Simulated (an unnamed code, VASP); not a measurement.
## One calculation of Al3Cu, two programs

```
Al Cu
1.0
     3.66233    0.00000    0.00000
     0.00000    4.22745    0.00000
     0.00000    0.00000    3.67486
Al Cu
3 1
Direct
  0.00000 0.50000 0.50000
  0.50000 0.00000 0.50000
  0.50000 0.50000 0.00000
  0.00000 0.00000 0.00000
```

Change from the starting cell: strain +e along x and -e along y -0.0733, strain +e along z and -e/2 along x and y -0.0467.

Alike in both runs: task single point; functional LDA; k mesh 10 × 10 × 10; occupations gaussian, width 0.15 eV; no spin polarisation.

|  | VASP | unnamed code |
| --- | --- | --- |
| version | VASP 6.6.1 | unnamed code |
| potentials or method | VASP PAW LDA potentials, release 64 (Al, Cu), cutoff 520 eV | scalar-relativistic, plane waves, PAW |
| valence electrons in the cell | 20 | 28 |

The unnamed code gave:

| Property | Result |
| --- | --- |
| gap on the k mesh at the Fermi level (eV) | none |
| pressure (GPa) | 2.2 |
| traceless stress, the component that is largest in VASP (GPa) | -9.06 |

**Question.** What did VASP give for the same quantities?

**Answer.** gap on the k mesh at the Fermi level (eV): none; pressure (GPa): 2.5; traceless stress, the component that is largest in VASP (GPa): -9.10.

LDA's correlation is that of Perdew and Zunger in VASP and of Perdew and Wang (1992) in the unnamed code. A gap of «none» marks a metal or a gap that the smearing closes. VASP's potentials hold 20 valence electrons a cell and the unnamed code's 28, so a difference there can come from the potentials and not from the codes.

Time and hardware:

|  | VASP | unnamed code |
| --- | --- | --- |
| wall time | not given | 18 s |
| run on | 1 core | 2 threads |
| processor | Intel Xeon 6975P-C | Arm Neoverse N1 |
| launch command | `mpirun -np 1 vasp_std > vasp.out` | `dft run input.yaml --threads 2 --pin off --max-ram 4096MiB --backend cpu --events-out ev --progress --plain --runs-dir out` |

Each run was timed once on a host shared with other jobs, which can slow it. A run may also have computed things that aren't shown. The unnamed code was a development build.
